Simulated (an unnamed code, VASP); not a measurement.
Two plane-wave programs on Ti3Sn

The input INCAR:

```
  ALGO = Normal
  EDIFF = 1E-6
  ENCUT = 520
  GGA = CA
  ISIF = 2
  ISMEAR = -1
  LASPH = T
  LCHARG = F
  LREAL = F
  LWAVE = F
  NBANDS = 33
  NELM = 100
  PREC = Accurate
  SIGMA = 0.05
```

Contents of KPOINTS:

```
k-points
0
Gamma
  4 4 4
```

POSCAR

```
Ti3Sn
1.0
    4.1569290000      0.0000000000      0.0000000000
    0.0000000000      4.1569290000      0.0000000000
    0.0000000000      0.0000000000      4.1569290000
Ti Sn
3 1
Direct
    0.4968154526      0.4982708512      0.0132056573
    0.4969860518     -0.0068299644      0.5147065471
    0.0005579657      0.4985747674      0.5145507470
   -0.0030098440     -0.0008019388      0.0143224153
```

Input for the unnamed code:

```yaml
crystal:
  lattice:
    - [4.156929, 0.0, 0.0]
    - [0.0, 4.156929, 0.0]
    - [0.0, 0.0, 4.156929]
  atoms:
    - { symbol: Ti, position: [0.49681545257731624, 0.49827085117199005, 0.01320565726149475] }
    - { symbol: Ti, position: [0.4969860517676434, -0.006829964398805888, 0.5147065470695953] }
    - { symbol: Ti, position: [0.0005579657172329027, 0.4985747673667743, 0.5145507469594683] }
    - { symbol: Sn, position: [-0.0030098439708176315, -0.0008019387913468591, 0.014322415256886621] }
kpoints:
  mp_grid:
    grid: [4, 4, 4]
hamiltonian:
  xc: lda
scf:
  mixing:
    algorithm: broyden
    preconditioner: kerker_dos
  occupations:
    method: fermi_dirac
    width: 0.05
output:
  forces: true
```

Alike in both runs: task single point; functional LDA; k mesh 4 × 4 × 4; occupations fermi-dirac, width 0.05 eV; no spin polarisation.

```csv
,VASP,unnamed code
version,VASP 6.6.1,unnamed code
potentials or method,"VASP PAW LDA potentials, release 64 (Ti_sv, Sn_d)","plane waves, PAW"
plane-wave cutoff (eV),520,420
valence electrons in the cell,50,50
```

```csv
,VASP,unnamed code,unnamed code less VASP
rms of the force components (eV/Å),0.036,0.036,-0.0001
```

LDA's correlation is that of Perdew and Zunger in VASP and of Perdew and Wang (1992) in the unnamed code. Atom by atom the forces differ by 0.000 eV/Å (rms over components).

The k mesh is coarse, so the values compare programs but aren't converged.
